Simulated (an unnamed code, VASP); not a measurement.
**Two plane-wave programs on AlN**

```
CELL_PARAMETERS angstrom
3.35776 0.00000 0.00000
-1.67888 2.90790 0.00000
0.00000 0.00000 4.20320
ATOMIC_POSITIONS crystal
Al 0.33333 0.66667 0.75547
Al 0.66667 0.33333 0.25547
N 0.33333 0.66667 0.23947
N 0.66667 0.33333 0.73947
```

Change from the starting cell: mode 4 frozen in at -0.043 Å, equal normal strain along x, y and z +0.0250.

Alike in both runs: task single point; functional LDA; k mesh 9 × 9 × 6; occupations gaussian, width 0.05 eV; no spin polarisation.

|  | VASP | unnamed code |
| --- | --- | --- |
| version | VASP 6.6.1 | unnamed code |
| potentials or method | VASP PAW LDA potentials, release 64 (Al, N), cutoff 520 eV | scalar-relativistic, plane waves, PAW |
| valence electrons in the cell | 16 | 16 |

```csv
,VASP,unnamed code,unnamed code less VASP
gap on the k mesh at the Fermi level (eV),3.10,3.09,-0.008
least direct gap on the mesh (eV),3.10,3.09,-0.008
pressure (GPa),-13.7,-14.2,-0.46
"traceless stress, the component that is largest in VASP (GPa)",2.60,2.71,+0.104
rms of the force components (eV/Å),0.052,0.047,-0.0049
```

LDA's correlation is that of Perdew and Zunger in VASP and of Perdew and Wang (1992) in the unnamed code. Atom by atom the forces differ by 0.005 eV/Å (rms over components).

How long it took:

- unnamed code: 0.99 s of wall time on 1 thread of an AMD EPYC 9R45 (Zen 5), started by `dft run input.yaml --threads 1 --pin off --max-ram 2048MiB --backend cpu --events-out ev --progress --plain --runs-dir out`.

Each run was timed once on a host shared with other jobs, which can slow it. A time includes anything else that the run computed. The unnamed code was a development build. These times show the scale of the cost.
